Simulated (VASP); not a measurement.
CuO2 (fluorite type), 3 atoms in the cell. Symmetry: Fm-3m, No. 225, cubic system. Conventional cell: a = 4.701 Å, b = 4.701 Å, c = 4.701 Å, α = 90.00°, β = 90.00°, γ = 90.00°. Cu (site symmetry m-3m) has 8 O at 2.04 Å within 2.7 Å. Within 2.7 Å of O (site symmetry -43m) lie 4 Cu at 2.04 Å and 6 O at 2.35 Å. 

| Quantity | Value |
| --- | --- |
| Program | VASP 6.6.1 |
| Task | single point |
| Functional | r2SCAN |
| Potentials or basis | VASP PAW PBE potentials, release 64 (Cu, O) |
| Cutoff | 520 eV |
| k mesh | 12 × 12 × 12 |
| Occupations | fermi-dirac, width 0.1 eV |
| Spin | no spin polarisation |
| Dipole correction | no |
| Further INCAR settings | ALGO = Normal; EDIFF = 1e-06; NBANDS = 18 |

Potentials or basis: VASP PAW PBE potentials, release 64 (Cu, O).

Command:

```sh
$ cat potpaw_PBE.64/Cu/POTCAR potpaw_PBE.64/O/POTCAR > POTCAR
$ cp INCAR.step1 INCAR
$ mpirun -np 1 vasp_std > vasp.out
$ cp INCAR.step2 INCAR
$ mpirun -np 1 vasp_std > vasp.out
```

Hardware: 1 thread of Intel(R) Xeon(R) 6975P-C (Granite Rapids) (shared host).

**Question.** Estimate the wall time of this run.

**Answer.** Wall time 89 s on 1 thread of Intel(R) Xeon(R) 6975P-C (Granite Rapids), with other jobs on the host, peak memory 0.18 GiB. Counts: k points 72.
